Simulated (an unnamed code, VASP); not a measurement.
**One calculation of Ga2SnTe2, two programs**

```
CELL_PARAMETERS angstrom
4.13033 0.00000 0.00000
0.00000 4.13033 0.00000
0.00000 0.00000 8.01428
ATOMIC_POSITIONS crystal
Ga 0.00000 0.50000 0.50000
Ga 0.50000 0.00000 0.50000
Sn 0.00000 0.00000 0.00000
Te 0.50000 0.50000 0.21478
Te 0.50000 0.50000 0.78522
```

Change from the starting cell: species swapped into the CeMg2Si2 type (P4/mmm, No. 123).

Alike in both runs: functional PBE; k mesh 4 × 4 × 4; occupations gaussian, width 0.1 eV; no spin polarisation.

The unnamed code relaxed the structure, and its values are those at the end. VASP's run is a single point on that final structure, the one shown.

|  | VASP | unnamed code |
| --- | --- | --- |
| version | VASP 6.6.1 | unnamed code |
| potentials or method | VASP PAW PBE potentials, release 64 (Ga_d, Sn_d, Te) | scalar-relativistic, plane waves, PAW |
| plane-wave cutoff (eV) | 520 | 420 |
| valence electrons in the cell | 52 | 72 |

```tsv
	VASP	unnamed code	unnamed code less VASP
gap on the k mesh at the Fermi level (eV)	none	none	-
pressure (GPa)	0.0	0.0	0.00
```

A gap of «none» marks a metal or a gap that the smearing closes. VASP's potentials hold 52 valence electrons a cell and the unnamed code's 72, so a difference there can come from the potentials and not from the codes.

The k mesh is coarse, so the values compare programs but aren't converged. Spin-orbit coupling is off throughout.

Run times:

- unnamed code: 50 s of wall time on 1 thread of an Intel Xeon 6975P-C (Granite Rapids), started by `dft run input.yaml --threads 1 --pin off --max-ram 2560MiB --backend cpu --events-out ev --progress --plain --runs-dir out`.

Each time is that of a single run on a host shared with other jobs, which can slow it. The unnamed code's time covers its whole relaxation, of 10 steps. The unnamed code was a development build.
